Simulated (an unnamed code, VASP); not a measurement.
# WSe2 in VASP and in the unnamed code

Contents of INCAR:

```
PREC = Accurate
ENCUT = 400
EDIFF = 1E-6
ISMEAR = 0
SIGMA = 0.1
LREAL = False
LASPH = True
NELM = 120
ALGO = Normal
ISIF = 2
LWAVE = False
LCHARG = False
LDIPOL = True
IDIPOL = 3
DIPOL = 0.5 0.5 0.500
GGA = PE
IVDW = 12
NBANDS = 20
GGA_COMPAT = False
NELMDL = -8
```

File KPOINTS:

```
regular mesh
0
Gamma
  6 6 1
```

File POSCAR:

```
WSe2
1.0
    3.2790275604      0.0000000000      0.0000000000
   -1.6395137802      2.8397211670      0.0000000000
    0.0000000000      0.0000000000     32.7374894635
Se W
2 1
Direct
    0.3333333333      0.6666666667      0.4485491284
    0.3333333333      0.6666666667      0.5514508716
    0.6666666667      0.3333333333      0.5000000000
```

Input for the unnamed code:

```yaml
crystal:
  lattice:
    - [3.2790275604, 0.0, 0.0]
    - [-1.6395137802, 2.839721167, 0.0]
    - [0.0, 0.0, 32.7374894635]
  atoms:
    - { symbol: Se, position: [0.3333333333, 0.6666666667, 0.4485491284] }
    - { symbol: W, position: [0.6666666667, 0.3333333333, 0.5] }
    - { symbol: Se, position: [0.3333333333, 0.6666666667, 0.5514508716] }
  periodic: [true, true, false]
basis:
  ecutwfc: 420
kpoints:
  mp_grid: { grid: [6, 6, 1] }
hamiltonian:
  xc: pbe
  dispersion: d3bj
scf:
  occupations: { method: gaussian, width: 0.1 }
output:
  forces: true
  stress: true
  eigenvalues: true
```

Alike in both runs: task single point; functional PBE; dispersion D3(BJ); k mesh 6 × 6 × 1; occupations gaussian, width 0.1 eV; no spin polarisation.

```csv
,VASP,unnamed code
version,VASP 6.6.1,unnamed code
potentials or method,"VASP PAW PBE potentials, release 64 (Se, W_sv)","scalar-relativistic, plane waves, PAW"
plane-wave cutoff (eV),400,420
valence electrons in the cell,26,46
```

VASP gave:

```
gap on the k mesh at the Fermi level (eV) : 1.65
least direct gap on the mesh (eV)         : 1.69
rms of the force components (eV/Å)        : 0.047
```

Problem. Estimate the unnamed code's values.

Solution. gap on the k mesh at the Fermi level (eV): 1.65; least direct gap on the mesh (eV): 1.69; rms of the force components (eV/Å): 0.024.

VASP's potentials hold 26 valence electrons a cell and the unnamed code's 46, so a difference there can come from the potentials and not from the codes.

Neither program's run includes spin-orbit coupling.

Time and hardware:

|  | VASP | unnamed code |
| --- | --- | --- |
| wall time | not given | 1.8 s |
| run on | 1 core | 2 threads |
| processor | Intel Xeon 8259CL | Intel Xeon 6975P-C (Granite Rapids) |
| launch command | `mpirun -np 1 vasp_std > vasp.out` | `dft run input.yaml --threads 2 --pin off --max-ram 5120MiB --backend cpu --events-out ev --progress --plain --runs-dir out` |

Each run was timed once on a shared host, so it is rough. A run may also have computed things that aren't shown. The unnamed code was a development build.
